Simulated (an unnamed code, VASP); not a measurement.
**CuSb in VASP and in the unnamed code**

```xyz
2
Lattice="0.0000 2.9001 2.9001 2.9001 0.0000 2.9001 2.9001 2.9001 0.0000" Properties=species:S:1:pos:R:3 pbc="T T T"
Cu    0.0000    0.0000    0.0000
Sb    1.6501    1.4501    1.4501
```

Alike in both runs: task single point; functional r2SCAN; k mesh 10 × 10 × 10; occupations gaussian, width 0.05 eV; no spin polarisation.

```csv
,VASP,unnamed code
version,VASP 6.6.1,unnamed code
potentials or method,"VASP PAW PBE potentials, release 64 (Cu, Sb), cutoff 660 eV","scalar-relativistic, plane waves, PAW"
valence electrons in the cell,16,34
```

```tsv
	VASP	unnamed code	unnamed code less VASP
gap on the k mesh at the Fermi level (eV)	none	none	-
pressure (GPa)	1.2	1.2	+0.02
traceless stress, the component that is largest in VASP (GPa)	-6.35	-6.38	-0.034
rms of the force components (eV/Å)	0.696	0.703	+0.0074
```

VASP's potentials were made for PBE, not for r2SCAN. Atom by atom the forces differ by 0.007 eV/Å (rms over components). A gap of «none» marks a metal or a gap that the smearing closes. The functional is the same, so the differences come from potentials, cutoffs and numerics. VASP's potentials hold 16 valence electrons a cell and the unnamed code's 34, so a difference there can come from the potentials and not from the codes.

Spin-orbit coupling is off throughout.

Cost of the runs:

|  | VASP | unnamed code |
| --- | --- | --- |
| wall time | not given | 28 s |
| run on | 1 core | 2 threads |
| processor | Intel Xeon 6975P-C (Granite Rapids) | Arm Neoverse V2 |
| launch command | `mpirun -np 1 vasp_std > vasp.out` | `dft run input.yaml --threads 2 --pin off --max-ram 2662MiB --backend cpu --events-out ev --progress --plain --runs-dir out` |

Each time is that of a single run on a host shared with other jobs, which can slow it. A time includes anything else that the run computed. The unnamed code was a development build. These times show the scale of the cost.
